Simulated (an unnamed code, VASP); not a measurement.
## CsCl: VASP beside the unnamed code

```
CELL_PARAMETERS angstrom
0.00000 3.36306 3.50210
3.50210 0.00000 3.50210
3.50210 3.36306 0.00000
ATOMIC_POSITIONS crystal
Cs 0.00000 0.00000 0.00000
Cl 0.50000 0.50000 0.50000
```

Change from the starting cell: uniaxial_y strain -4.0%.

Alike in both runs: task single point; functional r2SCAN; k mesh 6 × 6 × 6; no spin polarisation.

```csv
,VASP,unnamed code
version,VASP 6.6.1,unnamed code
potentials or method,"VASP PAW PBE potentials, release 64 (Cs_sv, Cl)","plane waves, PAW"
plane-wave cutoff (eV),550,500
occupations,"gaussian, width 0.01 eV",fixed
valence electrons in the cell,16,16
```

VASP gave:

| Item | Value |
| --- | --- |
| gap on the k mesh at the Fermi level (eV) | 5.46 |
| pressure (GPa) | 0.8 |
| traceless stress, the component that is largest in VASP (GPa) | 1.09 |

Problem. Which values does the unnamed code return?

Solution. gap on the k mesh at the Fermi level (eV): 5.48; pressure (GPa): 0.7; traceless stress, the component that is largest in VASP (GPa): 1.07.

VASP's potentials were made for PBE, not for r2SCAN.

Spin-orbit coupling is off throughout.

How long it took:

- unnamed code: 2.3 s of wall time on 4 threads of an Arm Neoverse V1, started by `dft run input.yaml --threads 4 --pin off --max-ram 5529MiB --backend cpu --events-out ev --progress --plain --runs-dir out`.

Each run was timed once on a shared host, so it is rough. A time includes anything else that the run computed. The unnamed code was a development build. These times show the scale of the cost.
